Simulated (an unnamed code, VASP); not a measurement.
# SnO: VASP beside the unnamed code

File INCAR:

```
SYSTEM = SnO
PREC = Accurate
ENCUT = 520
EDIFF = 1E-6
ISMEAR = 0
SIGMA = 0.05
LREAL = .False.
LASPH = .True.
NELM = 60
ALGO = Normal
ISIF = 2
LWAVE = .False.
LCHARG = .True.
GGA = PS
LELF = .True.
LVHAR = .True.
NBANDS = 50
```

File KPOINTS:

```
Automatic mesh
0
Gamma
  7 8 3
  0 0 0
```

The input POSCAR:

```
SnO
1.0
    0.0000000000      0.0000000000     -3.8941645687
   -3.3156086772      0.0000000000      0.0000000000
    0.0000000000     11.9100010796      0.0000000000
Sn O
4 4
Direct
    0.4738257379      0.0000000000      0.8305005267
    0.4738257379      0.0000000000      0.3514912889
    0.9738257379      0.5000000000      0.1275179490
    0.9738257379      0.5000000000      0.6065271868
    0.2761732621      0.0000000000      0.1845893855
    0.2761732621      0.0000000000      0.6635986234
    0.7761732621      0.5000000000      0.7734290901
    0.7761732621      0.5000000000      0.2944198523
```

Input for the unnamed code:

```yaml
crystal:
  lattice:
    - [0.0, 0.0, -3.8941645687]
    - [-3.3156086772, 0.0, 0.0]
    - [0.0, 11.9100010796, 0.0]
  atoms:
    - { symbol: Sn, position: [0.4738257379, 0.0, 0.8305005267] }
    - { symbol: Sn, position: [0.4738257379, 0.0, 0.3514912889] }
    - { symbol: Sn, position: [0.9738257379, 0.5, 0.127517949] }
    - { symbol: Sn, position: [0.9738257379, 0.5, 0.6065271868] }
    - { symbol: O, position: [0.2761732621, 0.0, 0.1845893855] }
    - { symbol: O, position: [0.2761732621, 0.0, 0.6635986234] }
    - { symbol: O, position: [0.7761732621, 0.5, 0.7734290901] }
    - { symbol: O, position: [0.7761732621, 0.5, 0.2944198523] }
basis:
  ecutwfc: 420
kpoints:
  mp_grid: { grid: [7, 8, 3] }
hamiltonian:
  xc: pbesol
scf:
  occupations: { method: gaussian, width: 0.05 }
output:
  forces: true
  stress: true
  eigenvalues: true
```

Alike in both runs: task single point; functional PBEsol; k mesh 7 × 8 × 3; occupations gaussian, width 0.05 eV; no spin polarisation.

|  | VASP | unnamed code |
| --- | --- | --- |
| version | VASP 6.6.1 | unnamed code |
| potentials or method | VASP PAW PBE potentials, release 64 (Sn_d, O) | scalar-relativistic, plane waves, PAW |
| plane-wave cutoff (eV) | 520 | 420 |
| valence electrons in the cell | 80 | 80 |

|  | VASP | unnamed code | unnamed code less VASP |
| --- | --- | --- | --- |
| gap on the k mesh at the Fermi level (eV) | 1.48 | 1.49 | +0.010 |
| least direct gap on the mesh (eV) | 1.96 | 1.98 | +0.013 |
| pressure (GPa) | 0.1 | -0.2 | -0.23 |
| traceless stress, the component that is largest in VASP (GPa) | 0.35 | 0.31 | -0.033 |
| rms of the force components (eV/Å) | 0.052 | 0.021 | -0.0302 |

VASP's potentials were made for PBE, not for PBEsol. Atom by atom the forces differ by 0.037 eV/Å (rms over components).

Time and hardware:

|  | VASP | unnamed code |
| --- | --- | --- |
| wall time | not given | 22 s |
| run on | 1 core | 2 threads |
| processor | Intel Xeon 6975P-C (Granite Rapids) | Intel Xeon at 2.5 GHz (Skylake/Cascade Lake) |
| launch command | `mpirun -np 1 vasp_std > vasp.out` | `dft run input.yaml --threads 2 --pin off --max-ram 5120MiB --backend cpu --events-out ev --progress --plain --runs-dir out` |

Each run was timed once on a shared host, so it is rough. A time includes anything else that the run computed. The unnamed code was a development build. These times show the scale of the cost.
